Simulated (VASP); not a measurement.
Here is a VASP 6.6.1 calculation.

INCAR

```
SYSTEM = BN
ALGO     = Normal         ! electronic algorithm
EDIFF    = 1E-6           ! SCF threshold, eV
ENCUT    = 600            ! plane-wave cutoff, eV
GGA      = PS             ! functional
GGA_COMPAT= .FALSE.      
ISIF     = 2              ! what is computed and relaxed
ISMEAR   = 0              ! smearing method
LASPH    = .TRUE.         ! aspherical terms in the spheres
LCHARG   = .TRUE.         ! write CHGCAR
LELF     = .TRUE.         ! ELF
LREAL    = .FALSE.        ! projectors in reciprocal space
LVHAR    = .TRUE.       
LWAVE    = .FALSE.        ! write WAVECAR
NBANDS   = 11             ! bands
NELM     = 120            ! most SCF steps
PREC     = Accurate       ! precision mode
SIGMA    = 0.01           ! smearing width, eV
```

The input KPOINTS:

```
k-points
0
G
  6 6 6
  0 0 0
```

File POSCAR:

```
BN
1.0
    1.2511220000      0.7223350000      3.3729340000
   -1.2511220000      0.7223350000      3.3729340000
    0.0000000000     -1.4446710000      3.3729340000
B N
1 1
Direct
    0.9996710000      0.9996710000      0.9996710000
    0.3327620000      0.3327620000      0.3327620000
```

Potentials or basis: VASP PAW PBE potentials, release 64 (B, N).

Launch:

```bash
$ cat potpaw_PBE.64/B/POTCAR potpaw_PBE.64/N/POTCAR > POTCAR
$ mpirun -np 1 vasp_std > vasp.out
```

(1) Estimate the pressure.

(2) Estimate the band gap on the k mesh.

Answers

(1) 0.8 GPa.

(2) 4.18 eV, indirect (least direct gap 4.63 eV).

Caveat: the k points lie up to 0.49 Å⁻¹ apart; the PAW data sets were made with another functional, which shifts forces and pressure a little.

The PBEsol single point behind this (2 atoms in its input) took 26 s of wall time on one MPI rank of Intel Xeon 8259CL. The host was shared with other jobs.
